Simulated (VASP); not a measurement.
Wanted: the native input for a VASP 6.6.1 run.

| Item | Value |
| --- | --- |
| Task | single point |
| Functional | PBE |
| Potentials or basis | VASP PAW PBE potentials, release 64 (Nb_sv, B) |
| Cutoff | 500 eV |
| k mesh | 4 × 4 × 5 |
| Occupations | gaussian, width 0.2 eV |
| Spin | no spin polarisation |
| Dipole correction | no |
| Further INCAR settings | ALGO = Normal; EDIFF = 1e-06; NBANDS = 37 |

The structure of Nb3B5 lies in POSCAR:

```
Nb3B5
1.0
    3.3724459070     -3.8077908468      0.0000000000
    3.3724459070      3.8077908468      0.0000000000
    0.0000000000      0.0000000000      3.3604408173
Nb B
3 5
Direct
    0.5000000000      0.5000000000      0.0000000000
    0.7977902910      0.2022097090      0.5000000000
    0.2022097090      0.7977902910      0.5000000000
    0.0000000000      0.0000000000      0.0000000000
    0.0000000000      0.5000000000      0.0000000000
    0.5000000000      0.0000000000      0.0000000000
    0.2704054633      0.2704054633      0.5000000000
    0.7295945367      0.7295945367      0.5000000000
```

The cell was generated, and may not be a known phase.

One way to write it, as run:

INCAR

```
SYSTEM = Nb3B5
PREC = Accurate
ENCUT = 500
EDIFF = 1E-6
ISMEAR = 0
SIGMA = 0.2
LREAL = .FALSE.
LASPH = .TRUE.
NELM = 120
ALGO = Normal
ISIF = 2
LWAVE = .FALSE.
LCHARG = .TRUE.
GGA = PE
LELF = .TRUE.
LVHAR = .TRUE.
NBANDS = 37
GGA_COMPAT = .FALSE.
```

KPOINTS

```
Automatic mesh
0
G
  4 4 5
  0 0 0
```

Potentials or basis: VASP PAW PBE potentials, release 64 (Nb_sv, B).

Run with:

```sh
$ cat potpaw_PBE.64/Nb_sv/POTCAR potpaw_PBE.64/B/POTCAR > POTCAR
$ mpirun -np 1 vasp_std > vasp.out
```

It gave:

```yaml
Pressure: 0.0 GPa
Largest_force: 0.016 eV/Å
Band_gap_on_the_k_mesh: zero (bands 27 and 28 overlap by 0.36 eV)
```

Caveat: the k points lie up to 0.37 Å⁻¹ apart.

It took 67 s on 1 thread of Intel Xeon 8481C, on a shared host, peak memory 0.22 GiB.
